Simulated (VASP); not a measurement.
The system is Li.

```xyz
1
Lattice="0.0000 2.2020 2.2020 2.2020 0.0000 2.2020 2.2020 2.2020 0.0000" Properties=species:S:1:pos:R:3 pbc="T T T"
Li    0.0000    0.0000    0.0000
```

This isn't the form of Li at room conditions, which is bcc.

| Property | Result |
| --- | --- |
| Program | VASP 6.6.1 |
| Task | relaxation of cell and atoms |
| Functional | PBEsol |
| Potentials or basis | VASP PAW PBE potentials, release 64 (Li_sv) |
| Cutoff | 750 eV |
| k mesh | 14 × 14 × 14 |
| Occupations | fermi-dirac, width 0.1 eV |
| Spin | no spin polarisation |

At the start: pressure -0.8 GPa; volume 21.35 Å³/atom.

Question: Where does the relaxation end?

Answer: Over 3 steps the energy falls by 3.4 meV/atom and the volume is 20.06 Å³/atom (-6.1 %); space group Fm-3m (No. 225, to 0.1 Å) before and after.

Step by step:
```csv
step,energy change (eV),largest force (eV/Å),pressure (GPa),volume (Å³)
1,0.0000,0.0000,-0.80,21.35
2,-0.0015,0.0000,-0.62,21.02
3,-0.0034,0.0000,0.01,20.06
```

Final structure:
```xyz
1
Lattice="0.0000 2.1565 2.1565 2.1565 0.0000 2.1565 2.1565 2.1565 0.0000" Properties=species:S:1:pos:R:3 pbc="T T T"
Li    0.0000    0.0000    0.0000
```

Caveat: the PAW data sets were made with another functional, which shifts forces and pressure a little.

The PBEsol cell relaxation behind this needed 30 s on one MPI rank of Intel Xeon 8259CL. Command: `mpirun -np 1 vasp_std > vasp.out`. The host was shared with other jobs.
